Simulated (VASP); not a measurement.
Set up this calculation in VASP 6.6.1, as the native input.

```
Task                   : single point
Functional             : PBE
Potentials or basis    : VASP PAW PBE potentials, release 64 (Cu, W_sv)
Cutoff                 : 600 eV
k mesh                 : 6 × 6 × 6
Occupations            : gaussian, width 0.1 eV
Spin                   : no spin polarisation
Dipole correction      : no
Further INCAR settings : ALGO = Normal; EDIFF = 1e-06; NBANDS = 26
```

The structure of CuW2 lies in POSCAR:

```
CuW2
1.0
    4.5049585320      0.0000000000      0.0000000000
   -2.2524792660      3.9014085317      0.0000000000
    0.0000000000      0.0000000000      2.6352631531
Cu W
1 2
Direct
    0.0000000000      0.0000000000      0.0000000000
    0.3333333333      0.6666666667      0.5000000000
    0.6666666667      0.3333333333      0.5000000000
```

One way to write it, as run:

INCAR

```
SYSTEM = CuW2
PREC = Accurate
ENCUT = 600
EDIFF = 1E-6
ISMEAR = 0
SIGMA = 0.1
LREAL = .FALSE.
LASPH = .TRUE.
NELM = 120
ALGO = Normal
ISIF = 2
LWAVE = .FALSE.
LCHARG = .FALSE.
GGA = PE
NBANDS = 26
GGA_COMPAT = .FALSE.
```

KPOINTS

```
regular mesh
0
G
  6 6 6
  0 0 0
```

Potentials or basis: VASP PAW PBE potentials, release 64 (Cu, W_sv).

Command:

```console
$ cat potpaw_PBE.64/Cu/POTCAR potpaw_PBE.64/W_sv/POTCAR > POTCAR
$ mpirun -np 1 vasp_std > vasp.out
```

It gave:

```yaml
Pressure: 1.0 GPa
Band_gap_on_the_k_mesh: zero (an odd number of electrons rules out a gap without spin polarisation)
```

Caveat: the k points lie up to 0.40 Å⁻¹ apart, too coarse for converged energies and pressures of a metal; spin-orbit coupling is left out, which moves the levels of the heavy elements.

Wall time 36 s on 1 thread of Intel Xeon 8481C, on a shared host, peak memory 0.2 GiB.
